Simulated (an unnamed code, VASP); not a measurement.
**One calculation of MgCd2SO2, two programs**

The input INCAR:

```
SYSTEM = MgCd2SO2
PREC = Accurate ; ENCUT = 520
EDIFF = 1E-7 ; ISMEAR = 0
SIGMA = 0.1 ; LREAL = .False.
LASPH = .True. ; NELM = 100
ALGO = Normal ; ISIF = 2
LWAVE = .False. ; LCHARG = .True.
GGA = PE ; LELF = .True.
LVHAR = .True. ; NBANDS = 31
```

KPOINTS

```
regular mesh
0
Gamma
  6 6 4
  0 0 0
```

File POSCAR:

```
MgCd2SO2
1.0
    4.2381826000      0.0000000000      0.0000000000
   -2.1190913000      3.6703738000      0.0000000000
    0.0000000000      0.0000000000      6.7044040700
Mg Cd S O
1 2 1 2
Direct
    0.0000000000      0.0000000000      0.0000000000
    0.3333333300      0.6666666700      0.7461689400
    0.6666666700      0.3333333300      0.2538310600
    0.0000000000      0.0000000000      0.5000000000
    0.0000000000      0.0000000000      0.7128890200
    0.0000000000      0.0000000000      0.2871109800
```

Input for the unnamed code:

```yaml
crystal:
  lattice:
    - [4.2381826, 0.0, 0.0]
    - [-2.1190913, 3.6703738, 0.0]
    - [0.0, 0.0, 6.70440407]
  atoms:
    - { symbol: Mg, position: [0.0, 0.0, 0.0] }
    - { symbol: Cd, position: [0.33333333, 0.66666667, 0.74616894] }
    - { symbol: Cd, position: [0.66666667, 0.33333333, 0.25383106] }
    - { symbol: S, position: [0.0, 0.0, 0.5] }
    - { symbol: O, position: [0.0, 0.0, 0.71288902] }
    - { symbol: O, position: [0.0, 0.0, 0.28711098] }
basis:
  ecutwfc: 420
kpoints:
  mp_grid: { grid: [6, 6, 4] }
hamiltonian:
  xc: pbe
scf:
  occupations: { method: gaussian, width: 0.1 }
  lower_state_search: "off"
output:
  forces: true
  stress: true
  eigenvalues: true
```

Alike in both runs: task single point; functional PBE; k mesh 6 × 6 × 4; occupations gaussian, width 0.1 eV; no spin polarisation.

|  | VASP | unnamed code |
| --- | --- | --- |
| version | VASP 6.6.1 | unnamed code |
| potentials or method | VASP PAW PBE potentials, release 64 (Mg, Cd, S, O) | scalar-relativistic, plane waves, PAW |
| plane-wave cutoff (eV) | 520 | 420 |
| valence electrons in the cell | 44 | 68 |

The unnamed code gave:

| Item | Value |
| --- | --- |
| gap on the k mesh at the Fermi level (eV) | none |
| pressure (GPa) | 26.4 |
| traceless stress, the component that is largest in VASP (GPa) | 31.31 |
| rms of the force components (eV/Å) | 3.634 |

**Question.** Which values does VASP return?

**Answer.** gap on the k mesh at the Fermi level (eV): none; pressure (GPa): 25.9; traceless stress, the component that is largest in VASP (GPa): 30.11; rms of the force components (eV/Å): 3.532.

Atom by atom the forces differ by 0.102 eV/Å (rms over components). A gap of «none» marks a metal or a gap that the smearing closes. VASP's potentials hold 44 valence electrons a cell and the unnamed code's 68, so a difference there can come from the potentials and not from the codes.

Run times:

- unnamed code: 13 s of wall time on 1 thread of an Intel Xeon at 2.5 GHz (Skylake/Cascade Lake), started by `dft run input.yaml --threads 1 --pin off --max-ram 2560MiB --backend cpu --events-out ev --progress --plain --runs-dir out`.

Each run was timed once on a host shared with other jobs, which can slow it. A run may also have computed things that aren't shown. The unnamed code was a development build. These times show the scale of the cost.
